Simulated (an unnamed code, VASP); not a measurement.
**One calculation of Sn4C, two programs**

```
Sn C
1.0
    -3.40067    3.40067    3.40067
     3.40067   -3.40067    3.40067
     3.40067    3.40067   -3.40067
Sn C
4 1
Direct
  0.34960 0.34960 0.34960
  0.65040 0.00000 0.00000
  0.00000 0.00000 0.65040
  0.00000 0.65040 0.00000
  0.00000 0.00000 0.00000
```

Change from the starting cell: species swapped into the GeF4 type (I-43m, No. 217).

Alike in both runs: task relaxation of cell and atoms; functional PBE; k mesh 4 × 4 × 4; occupations gaussian, width 0.1 eV; no spin polarisation.

|  | VASP | unnamed code |
| --- | --- | --- |
| version | VASP 6.6.1 | unnamed code |
| potentials or method | VASP PAW PBE potentials, release 64 (Sn_d, C), cutoff 600 eV | scalar-relativistic, plane waves, PAW |
| valence electrons in the cell | 60 | 60 |

|  | VASP | unnamed code | unnamed code less VASP |
| --- | --- | --- | --- |
| gap on the k mesh at the Fermi level, each at its own relaxed structure (eV) | none | none | - |
| relaxed volume (Å³/atom) | 26.70 | 26.73 | +0.035 |
| relaxed cell length with the largest relative difference (Å) | 5.576 | 5.579 | +0.0024 |

A gap of «none» marks a metal or a gap that the smearing closes.

Noted on VASP's run: the volume moved by over 15 %.

How long it took:

|  | VASP | unnamed code |
| --- | --- | --- |
| wall time | not given | 20 s |
| run on | 1 core | 1 thread |
| processor | Intel Xeon 6975P-C (Granite Rapids) | AMD EPYC 7R43 (Zen 3) |
| launch command | `mpirun -np 1 vasp_std > vasp.out` | `dft run input.yaml --threads 1 --pin off --max-ram 2560MiB --backend cpu --events-out ev --progress --plain --runs-dir out` |

Each run was timed once on a shared host, so it is rough. The unnamed code's time covers its whole relaxation, of 5 steps. The unnamed code was a development build. These times show the scale of the cost.
